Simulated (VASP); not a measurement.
# Te2Mo in VASP: further runs

Te2Mo is run at these levels: PBE-based global hybrid with 15 % exact exchange, PBE-based global hybrid with 10 % exact exchange, HSE06; tasks: single point.

Program: VASP 6.6.1. These are calculated values, not measurements. Logs are shortened: lines on timing, memory, paths and dates and some standing lists are left out, and cuts for length are marked.

## 1. The cell of the first run

The cell holds a slab with vacuum, 3 atoms: a = 3.561 Å, b = 3.561 Å, c = 31.534 Å, α = 90.00°, β = 90.00°, γ = 120.00°.

## 2. Single point, PBE-based global hybrid with 15 % exact exchange

File POSCAR:

```
Te2Mo
1.0
    3.5613614769      0.0000000000      0.0000000000
   -1.7806807384      3.0842295110      0.0000000000
    0.0000000000      0.0000000000     31.5341825584
Mo Te
1 2
Direct
    0.3333333333      0.6666666667      0.2854045759
    0.6666666667      0.3333333333      0.3421377290
    0.6666666667      0.3333333333      0.2286714228
```

File INCAR.step1:

```
PREC     = Accurate       # precision mode
ENCUT    = 520            # plane-wave cutoff, eV
EDIFF    = 1E-5           # SCF threshold, eV
ISMEAR   = 0              # smearing method
SIGMA    = 0.01           # smearing width, eV
LREAL    = F              # projectors in reciprocal space
LASPH    = T              # aspherical terms in the spheres
NELM     = 100            # most SCF steps
ALGO     = Normal         # electronic algorithm
ISIF     = 2              # what is computed and relaxed
LWAVE    = T              # write WAVECAR
LCHARG   = F              # write CHGCAR
LDIPOL   = T            
IDIPOL   = 3            
DIPOL    = 0.5 0.5 0.285
NBANDS   = 20             # bands
GGA      = PE             # functional
```

File INCAR.step2:

```
PREC     = Accurate       # precision mode
ENCUT    = 520            # plane-wave cutoff, eV
EDIFF    = 1E-6           # SCF threshold, eV
ISMEAR   = 0              # smearing method
SIGMA    = 0.01           # smearing width, eV
LREAL    = F              # projectors in reciprocal space
LASPH    = T              # aspherical terms in the spheres
NELM     = 100            # most SCF steps
ALGO     = Normal         # electronic algorithm
ISIF     = 2              # what is computed and relaxed
LWAVE    = F              # write WAVECAR
LCHARG   = F              # write CHGCAR
LDIPOL   = T            
IDIPOL   = 3            
DIPOL    = 0.5 0.5 0.285
GGA      = PE             # functional
LHFCALC  = T              # exact exchange
AEXX     = 0.15           # exact-exchange fraction
PRECFOCK = Normal       
NBANDS   = 20             # bands
ISTART   = 1
```

File KPOINTS:

```
Automatic mesh
0
Gamma
  6 6 1
```

Potentials or basis: VASP PAW PBE potentials, release 64 (Mo_sv, Te).

Started as:

```sh
cat potpaw_PBE.64/Mo_sv/POTCAR potpaw_PBE.64/Te/POTCAR > POTCAR
cp INCAR.step1 INCAR
mpirun -np 1 vasp_std > vasp.out
cp INCAR.step2 INCAR
mpirun -np 1 vasp_std > vasp.out
```

OUTCAR:

```text
PREC = Accurate
   ENCUT = 520
   EDIFF = 1E-6
   ISMEAR = 0
   LREAL = F
   LASPH = T
   NELM = 100
   ISIF = 2
   GGA = PE
   LHFCALC = T
   AEXX = 0.15
   PRECFOCK = Normal
   ISTART = 1

 ion  position               nearest neighbor table
   1  0.333  0.667  0.285-   2 2.73   3 2.73   2 2.73   3 2.73   2 2.73   3 2.73
   2  0.667  0.333  0.342-   1 2.73   1 2.73   1 2.73   3 3.58
   3  0.667  0.333  0.229-   1 2.73   1 2.73   1 2.73   2 3.58

  LATTYP: Found a hexagonal cell.
 ALAT       =     3.5613614769
 C/A-ratio  =     8.8545301461

  Lattice vectors:

 A1 = (   3.5613614769,   0.0000000000,   0.0000000000)
 A2 = (  -1.7806807384,   3.0842295110,   0.0000000000)
 A3 = (   0.0000000000,   0.0000000000,  31.5341825584)

Analysis of symmetry for initial positions (statically):
=====================================================================
 Subroutine PRICEL returns:
 Original cell was already a primitive cell.

 Routine SETGRP: Setting up the symmetry group for a
 hexagonal supercell.

 Subroutine GETGRP returns: Found 12 space group operations
 (whereof  6 operations were pure point group operations)
 out of a pool of 24 trial point group operations.

The static configuration has the point symmetry C_3v.
 The point group associated with its full space group is D_3h.

Analysis of symmetry for dynamics (positions and initial velocities):
=====================================================================
 Subroutine PRICEL returns:
 Original cell was already a primitive cell.

 Routine SETGRP: Setting up the symmetry group for a
 hexagonal supercell.

 Subroutine GETGRP returns: Found 12 space group operations
 (whereof  6 operations were pure point group operations)
 out of a pool of 24 trial point group operations.

The dynamic configuration has the point symmetry C_3v.
 The point group associated with its full space group is D_3h.

 Subroutine INISYM returns: Found 12 space group operations
 (whereof  6 operations are pure point group operations),
 and found     1 'primitive' translations

----------------------------------------------------------------------------------------

                                     Primitive cell

  volume of cell :     346.3732

  direct lattice vectors                    reciprocal lattice vectors
     3.561361477  0.000000000  0.000000000     0.280791491  0.162115043  0.000000000
    -1.780680738  3.084229511  0.000000000     0.000000000  0.324230086  0.000000000
     0.000000000  0.000000000 31.534182558     0.000000000  0.000000000  0.031711620

  length of vectors
     3.561361477  3.561361477 31.534182558     0.324230086  0.324230086  0.031711620

  position of ions in fractional coordinates (direct lattice)
     0.333333333  0.666666667  0.285404576
     0.666666667  0.333333333  0.342137729
     0.666666667  0.333333333  0.228671423

  ion indices of the primitive-cell ions
   primitive index   ion index
                 1           1
                 2           2
                 3           3

----------------------------------------------------------------------------------------

 KPOINTS: Automatic mesh

Automatic generation of k-mesh.
 Grid dimensions read from file:
 generate k-points for:    6    6    1

 Generating k-lattice:

  Cartesian coordinates                     Fractional coordinates (reciprocal lattice)
     0.046798582  0.027019174  0.000000000     0.166666667  0.000000000  0.000000000
     0.000000000  0.054038348  0.000000000     0.000000000  0.166666667  0.000000000
     0.000000000  0.000000000  0.031711620     0.000000000  0.000000000  1.000000000

  Length of vectors
     0.054038348  0.054038348  0.031711620

  Shift w.r.t. Gamma in fractional coordinates (k-lattice)
     0.000000000  0.000000000  0.000000000

 Subroutine IBZKPT returns following result:
 ===========================================

 Found      7 irreducible k-points:

 Following reciprocal coordinates:
            Coordinates               Weight
  0.000000  0.000000  0.000000      1.000000
  0.166667  0.000000  0.000000      6.000000
  0.333333  0.000000  0.000000      6.000000
  0.500000  0.000000  0.000000      3.000000
  0.166667  0.166667  0.000000      6.000000
  0.333333  0.166667  0.000000     12.000000
  0.333333  0.333333  0.000000      2.000000
   k-points           NKPTS =      7   k-points in BZ     NKDIM =     36   number of bands    NBANDS=     20
   number of dos      NEDOS =    301   number of ions     NIONS =      3
   total plane-waves  NPLWV = 188160
   dimension x,y,z NGX =    28 NGY =   28 NGZ =  240
   dimension x,y,z NGXF=    56 NGYF=   56 NGZF=  480
   ions per type =               1   2
   NGX,Y,Z   is equivalent  to a cutoff of  13.07, 13.07, 12.65 a.u.
   NGXF,Y,Z  is equivalent  to a cutoff of  26.14, 26.14, 25.31 a.u.
 SYSTEM =  unknown system
   PREC   = accura    normal or accurate (medium, high low for compatibility)
   ISTART =      1    job   : 0-new  1-cont  2-samecut
   ICHARG =      0    charge: 1-file 2-atom 10-const
   ISPIN  =      1    spin polarized calculation?
   LNONCOLLINEAR =      F non collinear calculations
   LSORBIT =      F    spin-orbit coupling
   LASPH  =      T    aspherical Exc in radial PAW
   ENCUT  =  520.0 eV  38.22 Ry    6.18 a.u.   6.62  6.62 58.63*2*pi/ulx,y,z
   NELM   =    100;   NELMIN=  2; NELMDL=  0     # of ELM steps
   EDIFF  = 0.1E-05   stopping-criterion for ELM
   LREAL  =      F    real-space projection
   EDIFFG = 0.1E-04   stopping-criterion for IOM
   NSW    =      0    number of steps for IOM
   IBRION =     -1    ionic relax: 0-MD 1-quasi-New 2-CG
   NFREE  =      0    steps in history (QN), initial steepest desc. (CG)
   ISIF   =      2    stress and relaxation
   ISYM   =      3    0-nonsym 1-usesym 2-fastsym
   POTIM  = 0.5000    time-step for ionic-motion
   TEBEG  =    0.0;   TEEND  =   0.0 temperature during run
   PSTRESS=    0.0 pullay stress
   NELECT =      26.0000    total number of electrons
   NUPDOWN=      -1.0000    fix difference up-down
   EMIN   =  10.00;   EMAX   =-10.00  energy-range for DOS
   EFERMI =   0.00;   METHOD = LEGACY
   ISMEAR =     0;   SIGMA  =   0.01  broadening in eV -4-tet -1-fermi 0-gaus
   EFERMI_NEDOS =   21; number of points for ismear=-14 and -15
   IALGO  =     38    algorithm
   IMIX   =      1    mixing-type and parameters
     AMIX     =   0.40;   BMIX     =  1.00
     AMIX_MAG =   1.60;   BMIX_MAG =  1.00
  volume/ion in A,a.u.               =     115.46       779.15
  Fermi-wavevector in a.u.,A,eV,Ry     =   0.690586  1.305019  6.488743  0.476909
  Thomas-Fermi vector in A             =   1.771996
   LORBIT       =      0    0 simple, 1 ext, 2 COOP (PROOUT), +10 PAW based schemes
   GGA     = PE    functional components
   LHFCALC =     T    Hartree Fock is set to
   PRECFOCK=normal    Normal, Fast or Accurate (Low or Medium for compatibility)
   ENCUT4O =  -1.0   cutoff for four orbital integrals eV
   NKREDX  =     1    reduce k-point grid by
   NKREDY  =     1    reduce k-point grid by
   NKREDZ  =     1    reduce k-point grid by
   AEXX    =    0.1500 exact exchange contribution
   HFSCREEN=    0.0000 screening length (either q_TF or 0.3 A-1)
   HFSCREENC=   0.0000 screening length for correlation (either q_TF or 0.3 A-1)
   ENCUTFOCK=  -1.0 apply spherical cutoff to Coloumb kernel
   IVDW    =     0    specifies the selected vdW correction
   LEPSILON=     F    determine dielectric tensor
   LRPA    =     F    only Hartree local field effects (RPA)
 non-spin polarized calculation
 Gauss-broadening in eV      SIGMA  =   0.01
  energy-cutoff  :      520.00
  volume of cell :      346.37
 maximum number of plane-waves:      9441
 NGX is ok and might be reduce to    28
  NGX = 20; NGY = 20; NGZ =180

 number of electron      26.0000001 magnetization

 dipolmoment           0.000000      0.000000     -0.000004 electrons x Angstroem

 Free energy of the ion-electron system (eV)
  ---------------------------------------------------
  ext. energy  EPLUGINS =         0.00000000
  ---------------------------------------------------
  free energy    TOTEN  =       -21.54833803 eV

  energy without entropy =      -21.54833803  energy(sigma->0) =      -21.54833803

 E-fermi :  -2.4144     XC(G=0):  -2.2893

 val. band max:       -2.5239797471   @ k =   0.3333   0.3333   0.0000
 cond. band min:      -0.8313500245   @ k =   0.3333   0.3333   0.0000
 fundamental gap:      1.6926297226
 Fermi energy:        -2.4144309088

 k-point     1 :       0.0000    0.0000    0.0000
  band No.  band energies     occupation
      1     -65.6978      2.00000
      2     -38.9885      2.00000
      3     -38.8787      2.00000
      4     -38.8787      2.00000
      5     -15.8935      2.00000
      6     -14.8317      2.00000
[... 12 lines left out ...]
     19       2.5608      0.00000
     20       2.8953      0.00000

 k-point     2 :       0.1667    0.0000    0.0000
  band No.  band energies     occupation
      1     -65.6953      2.00000
      2     -38.9814      2.00000
      3     -38.9139      2.00000
      4     -38.8872      2.00000
      5     -15.5054      2.00000
      6     -14.5692      2.00000
[... 12 lines left out ...]
     19       3.0145      0.00000
     20       3.3395      0.00000

 k-point     3 :       0.3333    0.0000    0.0000
  band No.  band energies     occupation
      1     -65.6902      2.00000
      2     -38.9838      2.00000
      3     -38.9665      2.00000
      4     -38.9043      2.00000
      5     -14.5295      2.00000
      6     -13.9217      2.00000
[... 12 lines left out ...]
     19       4.1454      0.00000
     20       4.1809      0.00000

 k-point     4 :       0.5000    0.0000    0.0000
  band No.  band energies     occupation
      1     -65.6876      2.00000
      2     -39.0187      2.00000
      3     -38.9590      2.00000
      4     -38.9130      2.00000
      5     -13.8462      2.00000
      6     -13.4945      2.00000
[... 12 lines left out ...]
     19       4.2407      0.00000
     20       4.8726      0.00000

 k-point     5 :       0.1667    0.1667    0.0000
  band No.  band energies     occupation
      1     -65.6914      2.00000
      2     -38.9704      2.00000
      3     -38.9600      2.00000
      4     -38.9064      2.00000
      5     -14.8142      2.00000
      6     -14.1054      2.00000
[... 12 lines left out ...]
     19       3.8813      0.00000
     20       4.2089      0.00000

 k-point     6 :       0.3333    0.1667    0.0000
  band No.  band energies     occupation
      1     -65.6876      2.00000
      2     -39.0009      2.00000
      3     -38.9591      2.00000
      4     -38.9304      2.00000
      5     -13.8920      2.00000
      6     -13.5047      2.00000
[... 12 lines left out ...]
     19       5.0491      0.00000
     20       5.0624      0.00000

 k-point     7 :       0.3333    0.3333    0.0000
  band No.  band energies     occupation
      1     -65.6864      2.00000
      2     -38.9815      2.00000
      3     -38.9709      2.00000
      4     -38.9554      2.00000
      5     -13.5358      2.00000
      6     -13.2631      2.00000
[... 12 lines left out ...]
     19       3.5218      0.00000
     20       5.6610      0.00000

------------------------ aborting loop because EDIFF is reached ----------------------------------------

 vacuum level on the upper side and lower side of the slab       (xc-potential included)        -0.007        -0.007

  FORCE on cell =-STRESS in cart. coord.  units (eV):
  Direction    XX          YY          ZZ          XY          YZ          ZX
  --------------------------------------------------------------------------------------
  -------------------------------------------------------------------------------------
  Total       -0.9089160     -0.9089160     -0.3124016     -0.0000000      0.0000000      0.0000000
  in kB       -4.2042645     -4.2042645     -1.4450390     -0.0000000      0.0000000      0.0000000
  external PRESSURE =      -3.2845227 kB  Pullay stress =       0.0000000 kB

 VOLUME and BASIS-vectors are now :
 -----------------------------------------------------------------------------
  energy-cutoff  :      520.00
  volume of cell :      346.37
      direct lattice vectors                 reciprocal lattice vectors
     3.561361477  0.000000000  0.000000000     0.280791491  0.162115043  0.000000000
    -1.780680738  3.084229511  0.000000000     0.000000000  0.324230086  0.000000000
     0.000000000  0.000000000 31.534182558     0.000000000  0.000000000  0.031711620

 POSITION                                       TOTAL-FORCE (eV/Angst)
 -----------------------------------------------------------------------------------
     -0.00000      2.05615      9.00000         0.000000      0.000000     -0.000000
      1.78068      1.02808     10.78903        -0.000000     -0.000000     -0.081499
      1.78068      1.02808      7.21097        -0.000000     -0.000000      0.081499
 -----------------------------------------------------------------------------------
    total drift:                               -0.000005      0.000002     -0.000014

  FREE ENERGIE OF THE ION-ELECTRON SYSTEM (eV)
  ---------------------------------------------------
  free  energy   TOTEN  =       -21.5483380272 eV

  energy  without entropy=      -21.5483380272  energy(sigma->0) =      -21.54833803

 vacuum level on the upper side and lower side of the slab         2.783         2.783
```

It took 34 min on 1 thread of Intel Xeon Platinum 8175M at 2.50GHz (Skylake/Cascade Lake), shared host; peak memory 0.55 GiB.

Results:

* Free energy: -21.5483 eV
* Largest force: 0.081 eV/Å
* Band gap on the k mesh: 1.69 eV

Forces in eV/Å, atoms in the order of the input:
```
Mo   0.000  0.000  0.000
Te   0.000  0.000 -0.081
Te   0.000  0.000  0.081
```

Caveat: the PAW data sets were made with another functional, which shifts forces and pressure a little; spin-orbit coupling is left out, which moves the levels of the heavy elements.

## 3. Single point, PBE-based global hybrid with 10 % exact exchange

POSCAR is that of step 2.

File INCAR.step1:

```
  PREC = Accurate
  ENCUT = 520
  EDIFF = 1E-5
  ISMEAR = 0
  SIGMA = 0.01
  LREAL = F
  LASPH = T
  NELM = 80
  ALGO = Normal
  ISIF = 2
  LWAVE = T
  LDIPOL = T
  IDIPOL = 3
  DIPOL = 0.5 0.5 0.285
  GGA = PE
  NBANDS = 20
```

File INCAR.step2:

```
  PREC = Accurate
  ENCUT = 520
  EDIFF = 1E-6
  ISMEAR = 0
  SIGMA = 0.01
  LREAL = F
  LASPH = T
  NELM = 80
  ALGO = Normal
  ISIF = 2
  LWAVE = F
  LCHARG = T
  LDIPOL = T
  IDIPOL = 3
  DIPOL = 0.5 0.5 0.285
  GGA = PE
  LHFCALC = T
  AEXX = 0.1
  PRECFOCK = Normal
  LELF = T
  LVHAR = T
  LVACPOTAV = T
  ISTART = 1
  NBANDS = 20
```

KPOINTS is that of step 2.

Potentials or basis: VASP PAW PBE potentials, release 64 (Mo_sv, Te).

Started as:

```sh
cat potpaw_PBE.64/Mo_sv/POTCAR potpaw_PBE.64/Te/POTCAR > POTCAR
cp INCAR.step1 INCAR
mpirun -np 1 vasp_std > vasp.out
cp INCAR.step2 INCAR
mpirun -np 1 vasp_std > vasp.out
```

It took 25 min on 1 thread of Oxide Virtual Turin-like, shared host; peak memory 0.51 GiB.

It converged, with:

```yaml
Free_energy: -20.3523 eV
Largest_force: 0.028 eV/Å
Band_gap_on_the_k_mesh: 1.48 eV
Ionisation_potential_of_the_upper_face: 5.18 eV
```

Forces in eV/Å, atoms in the order of the input:
```
Mo   0.000  0.000  0.000
Te   0.000  0.000  0.028
Te   0.000  0.000 -0.028
```

Levels at points of the mesh, in eV from the valence-band top:
```tsv
k point	band 10	band 11	band 12	band 13	band 14	band 15	band 16	band 17
(0.00, 0.00, 0.00)	-1.74	-0.98	-0.98	-0.42	3.57	3.57	3.89	3.89
(0.50, 0.00, 0.00)	-2.46	-1.68	-0.77	-0.40	1.84	2.23	3.85	4.27
```

Caveat: the PAW data sets were made with another functional, which shifts forces and pressure a little; spin-orbit coupling is left out, which moves the levels of the heavy elements.

[end of part 1 of 2]
